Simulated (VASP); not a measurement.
Write the native input for VASP 6.6.1 that does the following.

* Task: single point
* Functional: PBEsol
* Potentials or basis: VASP PAW PBE potentials, release 64 (C, O)
* Cutoff: 520 eV
* k mesh: 6 × 6 × 6
* Occupations: gaussian, width 0.01 eV
* Spin: no spin polarisation
* Dipole correction: no
* Further INCAR settings: ALGO = Normal; EDIFF = 1e-06; NBANDS = 25

The structure of CO2 lies in POSCAR:

```
CO2
1.0
   -1.9590777082      1.9590777082      2.9676792105
    1.9590777082     -1.9590777082      2.9676792105
    1.9590777082      1.9590777082     -2.9676792105
C O
2 4
Direct
    0.7500000000      0.2500000000      0.5000000000
    0.0000000000      0.0000000000      0.0000000000
    0.7077078114      0.1250000000      0.0827078114
    0.0422921886      0.6250000000      0.9172921886
    0.3750000000      0.2922921886      0.4172921886
    0.8750000000      0.9577078114      0.5827078114
```

One way to write it, as run:

INCAR

```
SYSTEM = CO2
PREC = Accurate
ENCUT = 520
EDIFF = 1E-6
ISMEAR = 0
SIGMA = 0.01
LREAL = .FALSE.
LASPH = .TRUE.
NELM = 100
ALGO = Normal
ISIF = 2
LWAVE = .FALSE.
LCHARG = .FALSE.
GGA = PS
NBANDS = 25
```

KPOINTS

```
regular mesh
0
G
  6 6 6
  0 0 0
```

Potentials or basis: VASP PAW PBE potentials, release 64 (C, O).

Command:

```console
$ cat potpaw_PBE.64/C/POTCAR potpaw_PBE.64/O/POTCAR > POTCAR
$ mpirun -np 1 vasp_std > vasp.out
```

It gave:

```
Pressure               : 1.8 GPa
Largest force          : 0.096 eV/Å
Band gap on the k mesh : 7.58 eV (least direct gap 8.02 eV)
```

Caveat: the PAW data sets were made with another functional, which shifts forces and pressure a little.

Wall time 40 s on 1 thread of Intel Xeon 8481C, on a shared host, peak memory 0.17 GiB.
